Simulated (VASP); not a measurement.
# GaP in VASP: notebook, part 2 of 2

VASP 6.6.1. Earlier steps stand in the parts before.

### 5 Single point, PBE+D3(BJ)

This run uses another cell than the first one.

Contents of INCAR:

```
SYSTEM = GaP
PREC     = Accurate       ! precision mode
ENCUT    = 400            ! plane-wave cutoff, eV
EDIFF    = 1E-6           ! SCF threshold, eV
ISMEAR   = 0              ! smearing method
SIGMA    = 0.02           ! smearing width, eV
LREAL    = .FALSE.        ! projectors in reciprocal space
LASPH    = .TRUE.         ! aspherical terms in the spheres
NELM     = 120            ! most SCF steps
ALGO     = Normal         ! electronic algorithm
ISIF     = 2              ! what is computed and relaxed
LWAVE    = .FALSE.        ! write WAVECAR
LCHARG   = .FALSE.        ! write CHGCAR
LDIPOL   = .TRUE.       
IDIPOL   = 3            
DIPOL    = 0.5 0.5 0.500
GGA      = PE             ! functional
IVDW     = 12             ! dispersion correction
NBANDS   = 16             ! bands
GGA_COMPAT= .FALSE.      
NELMDL   = -8
```

Contents of KPOINTS:

```
regular mesh
0
G
  9 9 1
  0 0 0
```

Contents of POSCAR:

```
GaP
1.0
    3.6870000000      0.0000000000      0.0000000000
   -1.8435000000      3.1930356638      0.0000000000
    0.0000000000      0.0000000000     28.0000000000
Ga P
1 1
Direct
    0.3333333333      0.6666666667      0.5178571429
    0.6666666667      0.3333333333      0.4821428571
```

Potentials or basis: VASP PAW PBE potentials, release 64 (Ga_d, P).

Launch:

```
cat potpaw_PBE.64/Ga_d/POTCAR potpaw_PBE.64/P/POTCAR > POTCAR
mpirun -np 1 vasp_std > vasp.out
```

OUTCAR:

```text
SYSTEM = GaP
   PREC = Accurate
   ENCUT = 400
   EDIFF = 1E-6
   ISMEAR = 0
   LREAL = .FALSE.
   LASPH = .TRUE.
   NELM = 120
   ISIF = 2
   GGA = PE
   IVDW = 12
   NELMDL = -8
 IVDW          = 12

 ion  position               nearest neighbor table
   1  0.333  0.667  0.518-   2 2.35   2 2.35   2 2.35
   2  0.667  0.333  0.482-   1 2.35   1 2.35   1 2.35

  LATTYP: Found a hexagonal cell.
 ALAT       =     3.6870000000
 C/A-ratio  =     7.5942500678

  Lattice vectors:

 A1 = (   3.6870000000,   0.0000000000,   0.0000000000)
 A2 = (  -1.8435000000,   3.1930356638,   0.0000000000)
 A3 = (   0.0000000000,   0.0000000000,  28.0000000000)

Analysis of symmetry for initial positions (statically):
=====================================================================
 Subroutine PRICEL returns:
 Original cell was already a primitive cell.

 Routine SETGRP: Setting up the symmetry group for a
 hexagonal supercell.

 Subroutine GETGRP returns: Found  6 space group operations
 (whereof  6 operations were pure point group operations)
 out of a pool of 24 trial point group operations.

The static configuration has the point symmetry C_3v.

Analysis of symmetry for dynamics (positions and initial velocities):
=====================================================================
 Subroutine PRICEL returns:
 Original cell was already a primitive cell.

 Routine SETGRP: Setting up the symmetry group for a
 hexagonal supercell.

 Subroutine GETGRP returns: Found  6 space group operations
 (whereof  6 operations were pure point group operations)
 out of a pool of 24 trial point group operations.

The dynamic configuration has the point symmetry C_3v.

 Subroutine INISYM returns: Found  6 space group operations
 (whereof  6 operations are pure point group operations),
 and found     1 'primitive' translations

----------------------------------------------------------------------------------------
[... 105 lines left out ...]
   GGA     = PE    functional components
   LHFCALC =     F    Hartree Fock is set to
   AEXX    =    0.0000 exact exchange contribution
   IVDW    =    12    specifies the selected vdW correction
   LEPSILON=     F    determine dielectric tensor
   LRPA    =     F    only Hartree local field effects (RPA)
 non-spin polarized calculation
 Gauss-broadening in eV      SIGMA  =   0.02
  energy-cutoff  :      400.00
  volume of cell :      329.64
 maximum number of plane-waves:      6042
   NGX = 13   NGY = 13   NGZ = 91

 dipolmoment           0.000000      0.000000      0.000003 electrons x Angstroem

 number of electron      18.0000003 magnetization

 dipolmoment           0.000000      0.000000     -0.110896 electrons x Angstroem

 Free energy of the ion-electron system (eV)
  ---------------------------------------------------
  ext. energy  EPLUGINS =         0.00000000
  ---------------------------------------------------
  free energy    TOTEN  =        -7.69729589 eV

  energy without entropy =       -7.69729589  energy(sigma->0) =       -7.69729589

 E-fermi :  -2.6499     XC(G=0):  -1.7146

 val. band max:       -2.7343547386   @ k =   0.0000   0.0000   0.0000
 cond. band min:      -2.5613713055   @ k =   0.4444   0.1111   0.0000
 fundamental gap:      0.1729834331
 Fermi energy:        -2.6499168928

 k-point     1 :       0.0000    0.0000    0.0000
  band No.  band energies     occupation
      1     -17.7211      2.00000
      2     -17.6587      2.00000
      3     -17.6587      2.00000
      4     -17.5458      2.00000
      5     -17.5457      2.00000
      6     -14.4873      2.00000
[... 205 lines left out ...]
      3     -17.6595      2.00000
      4     -17.5463      2.00000
      5     -17.5103      2.00000
      6     -12.0310      2.00000
[... 8 lines left out ...]
     15       4.8835      0.00000
     16       5.2011      0.00000

------------------------ aborting loop because EDIFF is reached ----------------------------------------

 vacuum level on the upper side and lower side of the slab       (xc-potential included)        -0.841         0.827

 Edisp (eV)   -0.28481

 E8    (eV) :    -0.1289

  FORCE on cell =-STRESS in cart. coord.  units (eV):
  Direction    XX          YY          ZZ          XY          YZ          ZX
  --------------------------------------------------------------------------------------
  -------------------------------------------------------------------------------------
  Total       1.13788     1.13788    -2.01877    -0.00000     0.00000     0.00000
  in kB       5.53059     5.53059    -9.81209    -0.00000     0.00000     0.00000
  external pressure =        0.42 kB  Pullay stress =        0.00 kB

 VOLUME and BASIS-vectors are now :
 -----------------------------------------------------------------------------
  energy-cutoff  :      400.00
  volume of cell :      329.64
      direct lattice vectors                 reciprocal lattice vectors
     3.687000000  0.000000000  0.000000000     0.271223217  0.156590797  0.000000000
    -1.843500000  3.193035664  0.000000000     0.000000000  0.313181594  0.000000000
     0.000000000  0.000000000 28.000000000     0.000000000  0.000000000  0.035714286

 POSITION                                       TOTAL-FORCE (eV/Angst)
 -----------------------------------------------------------------------------------
     -0.00000      2.12869     14.50000        -0.000000      0.000000     -1.964526
      1.84350      1.06435     13.50000         0.000000     -0.000000      1.964526
 -----------------------------------------------------------------------------------
    total drift:                               -0.000000      0.000000      0.001465

  FREE ENERGIE OF THE ION-ELECTRON SYSTEM (eV)
  ---------------------------------------------------
  free  energy   TOTEN  =        -7.9821065319 eV

  energy  without entropy=       -7.9821065319  energy(sigma->0) =       -7.98210653

 vacuum level on the upper side and lower side of the slab         0.218         1.925
```

stdout:

```text
POSCAR found type information on POSCAR GaP
 POSCAR found :  2 types and       2 ions
 scaLAPACK will be used
 LDA part: xc-table for (Slater+PW92), standard interpolation
 POSCAR, INCAR and KPOINTS ok, starting setup
 FFT: planning ... GRIDC
 FFT: planning ... GRID_SOFT
 FFT: planning ... GRID
 WAVECAR not read
 entering main loop
```

Run time: 60 s. Hardware: 1 thread of Intel Xeon 8481C, shared host; peak memory 0.34 GiB.

Results:

| Property | Result |
| --- | --- |
| Free energy | -7.9821 eV |
| Largest force | 1.965 eV/Å |
| Band gap on the k mesh | 0.17 eV (least direct gap 0.60 eV) |
| Dispersion energy per atom | -0.142 eV |

Forces on the atoms (eV/Å):
```
Ga   0.000  0.000 -1.965
P    0.000  0.000  1.965
```

Caveat: semilocal functionals underestimate gaps, and a narrow one can read as zero.

### 6 Single point, PBE+D3(BJ)

This run uses another cell than the first one.

Contents of INCAR:

```
PREC = Accurate
ENCUT = 400
EDIFF = 1E-6
ISMEAR = 0
SIGMA = 0.02
LREAL = F
LASPH = T
NELM = 120
ALGO = Normal
ISIF = 2
LWAVE = F
LCHARG = T
LDIPOL = T
IDIPOL = 3
DIPOL = 0.5 0.5 0.500
GGA = PE
IVDW = 12
LELF = T
LVHAR = T
LVACPOTAV = T
NBANDS = 16
GGA_COMPAT = F
NELMDL = -8
```

Contents of KPOINTS:

```
Automatic mesh
0
Gamma
  9 9 1
```

Contents of POSCAR:

```
GaP
1.0
    3.9370000000      0.0000000000      0.0000000000
   -1.9685000000      3.4095420147      0.0000000000
    0.0000000000      0.0000000000     28.0000000000
Ga P
1 1
Direct
    0.3333333333      0.6666666667      0.5025535714
    0.6666666667      0.3333333333      0.4974464286
```

Potentials or basis: VASP PAW PBE potentials, release 64 (Ga_d, P).

Launch:

```
cat potpaw_PBE.64/Ga_d/POTCAR potpaw_PBE.64/P/POTCAR > POTCAR
mpirun -np 1 vasp_std > vasp.out
```

OUTCAR:

```text
PREC = Accurate
   ENCUT = 400
   EDIFF = 1E-6
   ISMEAR = 0
   LREAL = F
   LASPH = T
   NELM = 120
   ISIF = 2
   GGA = PE
   IVDW = 12
   NELMDL = -8
 IVDW          = 12

 ion  position               nearest neighbor table
   1  0.333  0.667  0.503-   2 2.28   2 2.28   2 2.28
   2  0.667  0.333  0.497-   1 2.28   1 2.28   1 2.28

  LATTYP: Found a hexagonal cell.
 ALAT       =     3.9370000000
 C/A-ratio  =     7.1120142240

  Lattice vectors:

 A1 = (   3.9370000000,   0.0000000000,   0.0000000000)
 A2 = (  -1.9685000000,   3.4095420147,   0.0000000000)
 A3 = (   0.0000000000,   0.0000000000,  28.0000000000)

Analysis of symmetry for initial positions (statically):
=====================================================================
 Subroutine PRICEL returns:
 Original cell was already a primitive cell.

 Routine SETGRP: Setting up the symmetry group for a
 hexagonal supercell.

 Subroutine GETGRP returns: Found  6 space group operations
 (whereof  6 operations were pure point group operations)
 out of a pool of 24 trial point group operations.

The static configuration has the point symmetry C_3v.

Analysis of symmetry for dynamics (positions and initial velocities):
=====================================================================
 Subroutine PRICEL returns:
 Original cell was already a primitive cell.

 Routine SETGRP: Setting up the symmetry group for a
 hexagonal supercell.

 Subroutine GETGRP returns: Found  6 space group operations
 (whereof  6 operations were pure point group operations)
 out of a pool of 24 trial point group operations.

The dynamic configuration has the point symmetry C_3v.

 Subroutine INISYM returns: Found  6 space group operations
 (whereof  6 operations are pure point group operations),
 and found     1 'primitive' translations

----------------------------------------------------------------------------------------

                                     Primitive cell

  volume of cell :     375.8543
[... 100 lines left out ...]
   LORBIT       =      0    0 simple, 1 ext, 2 COOP (PROOUT), +10 PAW based schemes
   GGA     = PE    functional components
   LHFCALC =     F    Hartree Fock is set to
   AEXX    =    0.0000 exact exchange contribution
   IVDW    =    12    specifies the selected vdW correction
   LEPSILON=     F    determine dielectric tensor
   LRPA    =     F    only Hartree local field effects (RPA)
 non-spin polarized calculation
 Gauss-broadening in eV      SIGMA  =   0.02
  energy-cutoff  :      400.00
  volume of cell :      375.85
 maximum number of plane-waves:      6883
 NGX is ok and might be reduce to    28
   NGX = 13   NGY = 13   NGZ = 91

 dipolmoment           0.000000      0.000000      0.000000 electrons x Angstroem

 number of electron      18.0000010 magnetization

 dipolmoment           0.000000      0.000000     -0.021893 electrons x Angstroem

 Free energy of the ion-electron system (eV)
  ---------------------------------------------------
  ext. energy  EPLUGINS =         0.00000000
  ---------------------------------------------------
  free energy    TOTEN  =        -8.24051594 eV

  energy without entropy =       -8.24051594  energy(sigma->0) =       -8.24051594

 E-fermi :  -4.1743     XC(G=0):  -1.5591

 val. band max:       -4.2807176324   @ k =   0.3333   0.3333   0.0000
 cond. band min:      -3.1478873048   @ k =   0.0000   0.0000   0.0000
 fundamental gap:      1.1328303276
 Fermi energy:        -4.1743115705

 k-point     1 :       0.0000    0.0000    0.0000
  band No.  band energies     occupation
      1     -19.0574      2.00000
      2     -18.9174      2.00000
      3     -18.9174      2.00000
      4     -18.8663      2.00000
      5     -18.8663      2.00000
      6     -15.3799      2.00000
[... 205 lines left out ...]
      3     -18.8838      2.00000
      4     -18.8807      2.00000
      5     -18.8622      2.00000
      6     -13.4284      2.00000
[... 8 lines left out ...]
     15       3.8057      0.00000
     16       4.3223      0.00000

------------------------ aborting loop because EDIFF is reached ----------------------------------------

 Edisp (eV)   -0.25060

 E8    (eV) :    -0.1134

  FORCE on cell =-STRESS in cart. coord.  units (eV):
  Direction    XX          YY          ZZ          XY          YZ          ZX
  --------------------------------------------------------------------------------------
  -------------------------------------------------------------------------------------
  Total      -0.79577    -0.79577    -0.04421    -0.00000     0.00000     0.00000
  in kB      -3.39217    -3.39217    -0.18846    -0.00000     0.00000     0.00000
  external pressure =       -2.32 kB  Pullay stress =        0.00 kB

 VOLUME and BASIS-vectors are now :
 -----------------------------------------------------------------------------
  energy-cutoff  :      400.00
  volume of cell :      375.85
      direct lattice vectors                 reciprocal lattice vectors
     3.937000000  0.000000000  0.000000000     0.254000508  0.146647262  0.000000000
    -1.968500000  3.409542015  0.000000000     0.000000000  0.293294523  0.000000000
     0.000000000  0.000000000 28.000000000     0.000000000  0.000000000  0.035714286

 POSITION                                       TOTAL-FORCE (eV/Angst)
 -----------------------------------------------------------------------------------
     -0.00000      2.27303     14.07150         0.000000     -0.000000      0.070641
      1.96850      1.13651     13.92850        -0.000000      0.000000     -0.070641
 -----------------------------------------------------------------------------------
    total drift:                               -0.000002      0.000001      0.000199

  FREE ENERGIE OF THE ION-ELECTRON SYSTEM (eV)
  ---------------------------------------------------
  free  energy   TOTEN  =        -8.4911125304 eV

  energy  without entropy=       -8.4911125304  energy(sigma->0) =       -8.49111253

 vacuum level on the upper side and lower side of the slab         0.906         1.201
```

It took 1.9 min on 1 thread of Intel Xeon 8481C, shared host; peak memory 0.4 GiB.

What came out:

```
Free energy                : -8.4911 eV
Largest force              : 0.071 eV/Å
Band gap on the k mesh     : 1.13 eV (least direct gap 1.92 eV)
Dispersion energy per atom : -0.125 eV
```

Forces in eV/Å, atoms in the order of the input:
```
Ga   0.000  0.000  0.071
P    0.000  0.000 -0.071
```

### 7 Overview

| cell | gap on the mesh (eV) | largest force (eV/Å) |
| --- | --- | --- |
| a = 3.887, b = 3.887, c = 28.000 Å, angles 90.0, 90.0, 120.0°, 2 atoms, atomic positions A | 1.60 | 0.91 |
| a = 3.837, b = 3.837, c = 28.000 Å, angles 90.0, 90.0, 120.0°, 2 atoms, atomic positions B | 2.09 | 0.02 |
| a = 3.937, b = 3.937, c = 28.000 Å, angles 90.0, 90.0, 120.0°, 2 atoms, atomic positions C | 1.11 | 1.59 |
| a = 3.687, b = 3.687, c = 28.000 Å, angles 90.0, 90.0, 120.0°, 2 atoms, atomic positions D | 0.17 | 1.96 |
| a = 3.937, b = 3.937, c = 28.000 Å, angles 90.0, 90.0, 120.0°, 2 atoms, atomic positions E | 1.13 | 0.07 |

Alike in all rows: task single point; level PBE+D3(BJ); potentials or basis VASP PAW PBE potentials, release 64 (Ga_d, P); no spin polarisation; k mesh 9 × 9 × 1; cutoff (eV) 400; smearing gaussian 0.02 eV.

Caveats: semilocal functionals underestimate gaps, and a narrow one can read as zero (at least some runs).

Total energies depend on the potentials used, so only differences within one code and one set of settings carry meaning.
